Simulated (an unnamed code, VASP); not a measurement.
One calculation of AgI, two programs

Contents of POSCAR:

```
AgI
1.0
   -2.4282222702      2.4282222702      3.4378487106
    2.4282222702     -2.4282222702      3.4378487106
    2.4282222702      2.4282222702     -3.4378487106
Ag I
1 1
Direct
    0.2500000000      0.7500000000      0.5000000000
    0.0000000000      0.0000000000      0.0000000000
```

The input INCAR.step1:

```
ALGO = Normal
EDIFF = 1E-5
ENCUT = 400
GGA = PE
GGA_COMPAT = F
ISIF = 2
ISMEAR = 0
KPAR = 4
LASPH = T
LCHARG = F
LREAL = F
LWAVE = T
NBANDS = 16
NELM = 120
PREC = Accurate
SIGMA = 0.01
```

Contents of INCAR.step2:

```
ALGO = Normal
EDIFF = 1E-6
ENCUT = 400
GGA = PE
GGA_COMPAT = F
HFSCREEN = 0.2079
ISIF = 2
ISMEAR = 0
ISTART = 1
KPAR = 4
LASPH = T
LCHARG = F
LHFCALC = T
LREAL = F
LWAVE = F
NBANDS = 16
NELM = 120
PREC = Accurate
PRECFOCK = Normal
SIGMA = 0.01
```

File KPOINTS:

```
k-points
0
Gamma
  6 6 6
```

Input for the unnamed code:

```yaml
crystal:
  lattice:
    - [-2.4282222702, 2.4282222702, 3.4378487106]
    - [2.4282222702, -2.4282222702, 3.4378487106]
    - [2.4282222702, 2.4282222702, -3.4378487106]
  atoms:
    - { symbol: Ag, position: [0.25, 0.75, 0.5] }
    - { symbol: I, position: [0.0, 0.0, 0.0] }
kpoints:
  mp_grid: { grid: [6, 6, 6] }
  band_path:
    path:
      - [0.0, 0.0, 0.0]
      - [0.0, 0.0, 0.5]
      - [0.25, 0.25, 0.25]
      - [0.0, 0.5, 0.0]
      - [0.5, 0.5, -0.5]
      - [0.3747220851, 0.6252779149, -0.3747220851]
      - [-0.3747220851, 0.3747220851, 0.3747220851]
      - [-0.2494441703, 0.2494441703, 0.5]
      - [0.5, 0.5, -0.2494441703]
    npoints: 1
hamiltonian:
  xc: hse06
scf:
  occupations: { method: fixed }
  n_extra_bands: 4
output:
  forces: true
  stress: true
  eigenvalues: true
```

Change from the starting cell: hydrostatic strain +4.5%.

Alike in both runs: task single point; functional HSE06; k mesh 6 × 6 × 6; no spin polarisation.

|  | VASP | unnamed code |
| --- | --- | --- |
| version | VASP 6.6.1 | unnamed code |
| potentials or method | VASP PAW PBE potentials, release 64 (Ag, I) | plane waves, PAW |
| plane-wave cutoff (eV) | 400 | 420 |
| occupations | gaussian, width 0.01 eV | fixed |
| valence electrons in the cell | 18 | 36 |

```csv
,VASP,unnamed code,unnamed code less VASP
gap on the k mesh at the Fermi level (eV),2.51,2.53,+0.020
pressure (GPa),-2.3,-2.2,+0.18
```

VASP's potentials hold 18 valence electrons a cell and the unnamed code's 36, so a difference there can come from the potentials and not from the codes. The unnamed code's warnings: stress exchange threshold loose, stress scf threshold loose.

Neither program's run includes spin-orbit coupling.

Run times:

|  | unnamed code | VASP |
| --- | --- | --- |
| wall time | 44 s | not given |
| run on | 4 threads | 4 cores (one MPI rank each) |
| processor | AMD EPYC 9R45 (Zen 5) | Intel Xeon Platinum 8259CL (Skylake/Cascade Lake) |
| launch command | `dft run input.yaml --threads 4 --pin off --max-ram 4608MiB --backend cpu --events-out ev --progress --plain --runs-dir out` | `mpirun -np 4 vasp_std > vasp.out` |

Each time is that of a single run on a shared host, so it is rough. A run may also have computed things that aren't shown. The unnamed code was a development build. These times show the scale of the cost.
